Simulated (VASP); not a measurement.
# VSi (rocksalt type) (Fm-3m) in VASP: a series of runs, part 3 of 3

VASP 6.6.1. Earlier steps stand in the parts before.

### 4 Relaxation of cell and atoms, LDA

This run uses another cell than the first one, of 14.38 Å³/atom.

INCAR reads:

```
SYSTEM = VSi
ALGO = Normal
EDIFF = 1E-6
EDIFFG = -0.005
ENCUT = 600
GGA = CA
IBRION = 2
ISIF = 3
ISMEAR = -1
LASPH = .TRUE.
LCHARG = .FALSE.
LREAL = .FALSE.
LWAVE = .FALSE.
NELM = 80
NSW = 60
PREC = Accurate
SIGMA = 0.1
```

KPOINTS reads:

```
k-points
0
G
  14 14 14
  0 0 0
```

POSCAR reads:

```
VSi
1.0
    0.0000000000      2.4315819533      2.4315819533
    2.4315819533      0.0000000000      2.4315819533
    2.4315819533      2.4315819533      0.0000000000
V Si
1 1
Direct
    0.0000000000      0.0000000000      0.0000000000
    0.5000000000      0.5000000000      0.5000000000
```

Potentials or basis: VASP PAW LDA potentials, release 64 (V_sv, Si).

The run is started by

```
$ cat potpaw_LDA.64/V_sv/POTCAR potpaw_LDA.64/Si/POTCAR > POTCAR
$ mpirun -np 1 vasp_std > vasp.out
```

OUTCAR:

```text
SYSTEM = VSi
   EDIFF = 1E-6
   EDIFFG = -0.005
   ENCUT = 600
   GGA = CA
   IBRION = 2
   ISIF = 3
   ISMEAR = -1
   LASPH = .TRUE.
   LREAL = .FALSE.
   NELM = 80
   NSW = 60
   PREC = Accurate

 ion  position               nearest neighbor table
   1  0.000  0.000  0.000-   2 2.43   2 2.43   2 2.43   2 2.43   2 2.43   2 2.43
   2  0.500  0.500  0.500-   1 2.43   1 2.43   1 2.43   1 2.43   1 2.43   1 2.43

  LATTYP: Found a face centered cubic cell.
 ALAT       =     4.8631639066

  Lattice vectors:

 A1 = (   0.0000000000,   2.4315819533,   2.4315819533)
 A2 = (   2.4315819533,   0.0000000000,   2.4315819533)
 A3 = (   2.4315819533,   2.4315819533,   0.0000000000)

Analysis of symmetry for initial positions (statically):
=====================================================================
 Subroutine PRICEL returns:
 Original cell was already a primitive cell.

 Routine SETGRP: Setting up the symmetry group for a
 face centered cubic supercell.

 Subroutine GETGRP returns: Found 48 space group operations
 (whereof 48 operations were pure point group operations)
 out of a pool of 48 trial point group operations.

The static configuration has the point symmetry O_h .

Analysis of symmetry for dynamics (positions and initial velocities):
=====================================================================
 Subroutine PRICEL returns:
 Original cell was already a primitive cell.

 Routine SETGRP: Setting up the symmetry group for a
 face centered cubic supercell.

 Subroutine GETGRP returns: Found 48 space group operations
 (whereof 48 operations were pure point group operations)
 out of a pool of 48 trial point group operations.

The dynamic configuration has the point symmetry O_h .

 Subroutine INISYM returns: Found 48 space group operations
 (whereof 48 operations are pure point group operations),
 and found     1 'primitive' translations

----------------------------------------------------------------------------------------

                                     Primitive cell

  volume of cell :      28.7539

  direct lattice vectors                    reciprocal lattice vectors
     0.000000000  2.431581953  2.431581953    -0.205627451  0.205627451  0.205627451
     2.431581953  0.000000000  2.431581953     0.205627451 -0.205627451  0.205627451
     2.431581953  2.431581953  0.000000000     0.205627451  0.205627451 -0.205627451

  length of vectors
     3.438776176  3.438776176  3.438776176     0.356157193  0.356157193  0.356157193

  position of ions in fractional coordinates (direct lattice)
     0.000000000  0.000000000  0.000000000
     0.500000000  0.500000000  0.500000000

  ion indices of the primitive-cell ions
   primitive index   ion index
                 1           1
                 2           2

----------------------------------------------------------------------------------------

 KPOINTS: k-points

Automatic generation of k-mesh.
 Grid dimensions read from file:
 generate k-points for:   14   14   14

 Generating k-lattice:

  Cartesian coordinates                     Fractional coordinates (reciprocal lattice)
    -0.014687675  0.014687675  0.014687675     0.071428571  0.000000000  0.000000000
[... 42 lines left out ...]
   number of dos      NEDOS =    301   number of ions     NIONS =      2
   total plane-waves  NPLWV =  21952
   dimension x,y,z NGX =    28 NGY =   28 NGZ =   28
   dimension x,y,z NGXF=    56 NGYF=   56 NGZF=   56
   ions per type =               1   1
   NGX,Y,Z   is equivalent  to a cutoff of  13.54, 13.54, 13.54 a.u.
   NGXF,Y,Z  is equivalent  to a cutoff of  27.07, 27.07, 27.07 a.u.
 SYSTEM =  VSi
   PREC   = accura    normal or accurate (medium, high low for compatibility)
   ISTART =      0    job   : 0-new  1-cont  2-samecut
   ICHARG =      2    charge: 1-file 2-atom 10-const
   ISPIN  =      1    spin polarized calculation?
   LNONCOLLINEAR =      F non collinear calculations
   LSORBIT =      F    spin-orbit coupling
   LASPH  =      T    aspherical Exc in radial PAW
   ENCUT  =  600.0 eV  44.10 Ry    6.64 a.u.   6.87  6.87  6.87*2*pi/ulx,y,z
   NELM   =     80;   NELMIN=  2; NELMDL= -5     # of ELM steps
   EDIFF  = 0.1E-05   stopping-criterion for ELM
   LREAL  =      F    real-space projection
   EDIFFG = -.5E-02   stopping-criterion for IOM
   NSW    =     60    number of steps for IOM
   IBRION =      2    ionic relax: 0-MD 1-quasi-New 2-CG
   NFREE  =      1    steps in history (QN), initial steepest desc. (CG)
   ISIF   =      3    stress and relaxation
   ISYM   =      2    0-nonsym 1-usesym 2-fastsym
   POTIM  = 0.5000    time-step for ionic-motion
   TEBEG  =    0.0;   TEEND  =   0.0 temperature during run
   PSTRESS=    0.0 pullay stress
   NELECT =      17.0000    total number of electrons
   NUPDOWN=      -1.0000    fix difference up-down
   EMIN   =  10.00;   EMAX   =-10.00  energy-range for DOS
   EFERMI =   0.00;   METHOD = LEGACY
   ISMEAR =    -1;   SIGMA  =   0.10  broadening in eV -4-tet -1-fermi 0-gaus
   EFERMI_NEDOS =   21; number of points for ismear=-14 and -15
   IALGO  =     38    algorithm
   IMIX   =      4    mixing-type and parameters
     AMIX     =   0.40;   BMIX     =  1.00
     AMIX_MAG =   1.60;   BMIX_MAG =  1.00
  volume/ion in A,a.u.               =      14.38        97.02
  Fermi-wavevector in a.u.,A,eV,Ry     =   1.374017  2.596516 25.686762  1.887924
  Thomas-Fermi vector in A             =   2.499482
   LORBIT       =      0    0 simple, 1 ext, 2 COOP (PROOUT), +10 PAW based schemes
   GGA     = CA    functional components
   LHFCALC =     F    Hartree Fock is set to
   AEXX    =    0.0000 exact exchange contribution
   IVDW    =     0    specifies the selected vdW correction
   LEPSILON=     F    determine dielectric tensor
   LRPA    =     F    only Hartree local field effects (RPA)
 conjugate gradient relaxation of ions
 non-spin polarized calculation
  energy-cutoff  :      600.00
  volume of cell :       28.75
 maximum number of plane-waves:       982
   NGX = 13   NGY = 13   NGZ = 13

--------------------------------------- Ionic step        1  -------------------------------------------

 number of electron      16.9999997 magnetization

 Free energy of the ion-electron system (eV)
  ---------------------------------------------------
  ext. energy  EPLUGINS =         0.00000000
  ---------------------------------------------------
  free energy    TOTEN  =       -16.00063129 eV

  energy without entropy =      -15.93660170  energy(sigma->0) =      -15.96861649

------------------------ aborting loop because EDIFF is reached ----------------------------------------

  FORCE on cell =-STRESS in cart. coord.  units (eV):
  Direction    XX          YY          ZZ          XY          YZ          ZX
  --------------------------------------------------------------------------------------
  -------------------------------------------------------------------------------------
  Total       -1.0752498     -1.0752498     -1.0752498     -0.0000000      0.0000000     -0.0000000
  in kB      -59.9132988    -59.9132988    -59.9132988     -0.0000000      0.0000000     -0.0000000
  external PRESSURE =     -59.9132988 kB  Pullay stress =       0.0000000 kB
[... 23 lines left out ...]
--------------------------------------- Ionic step        2  -------------------------------------------

 number of electron      17.0000002 magnetization

 E-fermi :  10.4684     XC(G=0): -12.3525

 val. band max:       10.4623695558   @ k =   0.2857   0.0714   0.0000
 cond. band min:      10.4843004972   @ k =  -0.2857   0.1429   0.0000
 fundamental gap:      0.0219309414
 Fermi energy:        10.4683938711

 k-point     1 :       0.0000    0.0000    0.0000
  band No.  band energies     occupation
      1     -52.9929      2.00000
      2     -27.2779      2.00000
      3     -27.2779      2.00000
      4     -27.2779      2.00000
      5      -1.2065      2.00000
      6       9.3551      1.99997
      7       9.3551      1.99997
      8       9.3551      1.99997
      9       9.7889      1.99776
     10       9.7889      1.99776
     11      14.4644      0.00000
     12      14.4644      0.00000
[... 380 lines left out ...]
--------------------------------------- Ionic step        3  -------------------------------------------

 number of electron      17.0000004 magnetization

 Free energy of the ion-electron system (eV)
  ---------------------------------------------------
  ext. energy  EPLUGINS =         0.00000000
  ---------------------------------------------------
  free energy    TOTEN  =       -16.02332969 eV

  energy without entropy =      -15.96322526  energy(sigma->0) =      -15.99327747

 E-fermi :   9.9707     XC(G=0): -12.1728

 val. band max:        9.9689412884   @ k =   0.2857   0.1429   0.0000
 cond. band min:       9.9765856573   @ k =   0.2857   0.0714   0.0000
 fundamental gap:      0.0076443688
 Fermi energy:         9.9707123520

 k-point     1 :       0.0000    0.0000    0.0000
  band No.  band energies     occupation
      1     -53.5384      2.00000
      2     -27.8182      2.00000
      3     -27.8182      2.00000
      4     -27.8182      2.00000
      5      -1.4807      2.00000
      6       8.9371      1.99994
      7       8.9371      1.99994
      8       8.9371      1.99994
      9       9.3354      1.99652
     10       9.3354      1.99652
     11      13.7950      0.00000
     12      13.7950      0.00000
[... 374 lines left out ...]
  FREE ENERGIE OF THE ION-ELECTRON SYSTEM (eV)
  ---------------------------------------------------
  free  energy   TOTEN  =       -16.0233296930 eV

  energy  without entropy=      -15.9632252568  energy(sigma->0) =      -15.99327747

 reached required accuracy - stopping structural energy minimisation
```

OSZICAR:

```text
N       E                     dE             d eps       ncg     rms          rms(c)
DAV:   1     0.128003179428E+03    0.12800E+03   -0.92858E+03  2496   0.156E+03
DAV:   2    -0.139199929346E+02   -0.14192E+03   -0.13813E+03  2540   0.408E+02
DAV:   3    -0.185545209065E+02   -0.46345E+01   -0.44629E+01  3184   0.711E+01
[... 26 lines left out ...]
DAV:   3    -0.160316555123E+02    0.41257E+00   -0.15695E+00  2632   0.146E+01    0.626E-01
DAV:   4    -0.160254281621E+02    0.62274E-02   -0.64432E-02  2660   0.178E+00    0.439E-01
DAV:   5    -0.160234321151E+02    0.19960E-02   -0.60406E-03  2624   0.939E-01    0.181E-01
DAV:   6    -0.160233303322E+02    0.10178E-03   -0.37388E-04  2976   0.193E-01    0.175E-02
DAV:   7    -0.160233296930E+02    0.63917E-06   -0.71271E-06  2780   0.322E-02
   3 F= -.16023330E+02 E0= -.15993277E+02  d E =-.226984E-01
```

CONTCAR:

```text
VSi
   1.00000000000000
     0.0000000000000000    2.3982326457204999    2.3982326457204999
     2.3982326457204999    0.0000000000000000    2.3982326457204999
     2.3982326457204999    2.3982326457204999    0.0000000000000000
  V               Si
     1     1
Direct
     0.0000000000000000    0.0000000000000000    0.0000000000000000
     0.5000000000000000    0.5000000000000000    0.5000000000000000

  0.00000000E+00  0.00000000E+00  0.00000000E+00
  0.00000000E+00  0.00000000E+00  0.00000000E+00
```

Wall time 71 s (1 thread of Intel Xeon 8481C, shared host); peak memory 0.18 GiB.

What came out:

* Free energy: -16.0233 eV
* Relaxed volume: 13.79 Å³/atom
* Relaxed cell: a = 3.392 Å, b = 3.392 Å, c = 3.392 Å, α = 60.00°, β = 60.00°, γ = 60.00°
* Space group after relaxing (to 0.1 Å): Fm-3m (No. 225)
* Energy gained by relaxing: 11.3 meV/atom
* Ionic steps: 3
* Pressure after relaxing: 0.0 GPa
* Band gap on the k mesh: zero (an odd number of electrons rules out a gap without spin polarisation)

The path:
```tsv
step	energy change (eV)	largest force (eV/Å)	pressure (GPa)	volume (Å³)
1	0.0000	0.0000	-5.99	28.75
2	-0.0036	0.0000	6.26	26.57
3	-0.0227	0.0000	-0.05	27.59
```

Final structure:
```
V Si
1.0
     0.00000    2.39823    2.39823
     2.39823    0.00000    2.39823
     2.39823    2.39823    0.00000
V Si
1 1
Cartesian
  0.0000 0.0000 0.0000
  2.3982 2.3982 2.3982
```

Caveat: an odd number of electrons without spin polarisation forces a metal; a magnetic or distorted state may lie lower.

### 5 The runs side by side

| cell | gap on the mesh (eV) | pressure (GPa) |
| --- | --- | --- |
| relaxed to 39 GPa from a = 3.194 Å, angles 60.0°, 2 atoms | none | 39.0 |
| relaxed to 39 GPa from a = 3.195 Å, angles 60.0°, 2 atoms | none | 39.0 |
| relaxed from a = 3.439 Å, angles 60.0°, 2 atoms | none | 0.0 |

Alike in all rows: task relaxation of cell and atoms; level LDA; potentials or basis VASP PAW LDA potentials, release 64 (V_sv, Si); no spin polarisation; k mesh 14 × 14 × 14; cutoff (eV) 600; smearing fermi-dirac 0.1 eV.

Caveats: an odd number of electrons without spin polarisation forces a metal; a magnetic or distorted state may lie lower; the cell is relaxed towards a set pressure, so the run minimises the enthalpy, not the energy (at least some runs).

Total energies depend on the potentials used, so only differences within one code and one set of settings carry meaning.

The gap in the log of VASP goes by the Fermi energy; the results here count the filled bands.